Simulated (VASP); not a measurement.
The system is LiF.

```
CELL_PARAMETERS angstrom
0.00000 2.18190 2.18190
2.18190 0.00000 2.18190
2.18190 2.18190 0.00000
ATOMIC_POSITIONS crystal
Li 0.00000 0.00000 0.00000
F 0.25000 0.25000 0.25000
```

| Item | Value |
| --- | --- |
| Program | VASP 6.6.1 |
| Task | relaxation of cell and atoms |
| Functional | r2SCAN |
| Potentials or basis | VASP PAW PBE potentials, release 64 (Li_sv, F) |
| Cutoff | 600 eV |
| k mesh | 10 × 10 × 10 |
| Occupations | fermi-dirac, width 0.02 eV |
| Spin | no spin polarisation |

At the start: pressure -3.2 GPa; volume 10.39 Å³/atom.

Task: Where does the relaxation end?

Result: Over 4 steps the energy falls by 6.1 meV/atom and the volume is 9.78 Å³/atom (-5.8 %); space group F-43m (No. 216, to 0.1 Å) before and after.

The path:
```
step  energy change (eV)  largest force (eV/Å)  pressure (GPa)  volume (Å³)
   1              0.0000                0.0000           -3.19        20.77
   2             -0.0093                0.0000           -1.64        20.16
   3             -0.0121                0.0000            0.14        19.52
   4             -0.0121                0.0000            0.00        19.57
```

Final structure:
```
Li F
1.0
     0.00000    2.13881    2.13881
     2.13881    0.00000    2.13881
     2.13881    2.13881    0.00000
Li F
1 1
Direct
  0.00000 0.00000 0.00000
  0.25000 0.25000 0.25000
```

Caveat: the cutoff is under 1.25 times the usual one of these potentials, so pressure, stress and relaxed cells hold a basis-set (Pulay) error; the structure was generated, so it needn't be the stable form of LiF; the PAW data sets were made with another functional, which shifts forces and pressure a little.

Cost: the r2SCAN cell relaxation behind this (2 atoms in its input) took 2.1 min (wall time) on one MPI rank of AMD EPYC 9R45 (Zen 5). The command was `mpirun -np 1 vasp_std > vasp.out`. The host was shared with other jobs, which can slow a run.
